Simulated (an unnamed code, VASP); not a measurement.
Two plane-wave programs on Rh

Contents of INCAR:

```
PREC = Accurate
ENCUT = 520
EDIFF = 1E-6
ISMEAR = 0
SIGMA = 0.15
LREAL = F
LASPH = T
NELM = 80
ALGO = Fast
ISIF = 2
LWAVE = F
LCHARG = T
GGA = PS
LELF = T
LVHAR = T
NBANDS = 38
```

The input KPOINTS:

```
Automatic mesh
0
Gamma
  18 18 6
```

The input POSCAR:

```
Rh
1.0
    3.0189736445      0.0000000000      0.0000000000
   -1.5094868223      2.1047442932      0.0000000000
    0.0000000000      0.0000000000      8.4072113135
Rh
4
Direct
    0.0000000000      0.0000000000      0.0000000000
    0.3333333333      0.6666666667      0.2500000000
    0.0000000000      0.0000000000      0.5000000000
    0.6666666667      0.3333333333      0.7500000000
```

Input for the unnamed code:

```yaml
crystal:
  lattice:
    - [3.0189736445, 0.0, 0.0]
    - [-1.5094868223, 2.1047442932, 0.0]
    - [0.0, 0.0, 8.4072113135]
  atoms:
    - { symbol: Rh, position: [0.0, 0.0, 0.0] }
    - { symbol: Rh, position: [0.3333333333, 0.6666666667, 0.25] }
    - { symbol: Rh, position: [0.0, 0.0, 0.5] }
    - { symbol: Rh, position: [0.6666666667, 0.3333333333, 0.75] }
basis:
  ecutwfc: 420
kpoints:
  mp_grid: { grid: [18, 18, 6] }
hamiltonian:
  xc: pbesol
  pseudopotentials: { kind: paw, paw: { folder: soft_1 } }
scf:
  occupations: { method: gaussian, width: 0.15 }
output:
  forces: true
  stress: true
  eigenvalues: true
```

Change from the starting cell: strain +e along x and -e along y +0.1100, strain +e along z and -e/2 along x and y -0.0367.

Alike in both runs: task single point; functional PBEsol; k mesh 18 × 18 × 6; occupations gaussian, width 0.15 eV; no spin polarisation.

|  | VASP | unnamed code |
| --- | --- | --- |
| version | VASP 6.6.1 | unnamed code |
| potentials or method | VASP PAW PBE potentials, release 64 (Rh_pv) | scalar-relativistic, plane waves, PAW |
| plane-wave cutoff (eV) | 520 | 420 |
| valence electrons in the cell | 60 | 68 |

```tsv
	VASP	unnamed code	unnamed code less VASP
gap on the k mesh at the Fermi level (eV)	none	none	-
pressure (GPa)	12.1	12.1	+0.06
traceless stress, the component that is largest in VASP (GPa)	17.36	17.35	-0.003
rms of the force components (eV/Å)	0.381	0.381	-0.0001
```

VASP's potentials were made for PBE, not for PBEsol, and the unnamed code warns of the same on its side. Atom by atom the forces differ by 0.000 eV/Å (rms over components). A gap of «none» marks a metal or a gap that the smearing closes. VASP's potentials hold 60 valence electrons a cell and the unnamed code's 68, so a difference there can come from the potentials and not from the codes.

How long it took:

- unnamed code: 21 s of wall time on 2 threads of an Arm Neoverse V1, started by `dft run input.yaml --threads 2 --pin off --max-ram 4096MiB --backend cpu --events-out ev --progress --plain --runs-dir out`.

Each run was timed once on a host shared with other jobs, which can slow it. A run may also have computed things that aren't shown. The unnamed code was a development build. These times show the scale of the cost.
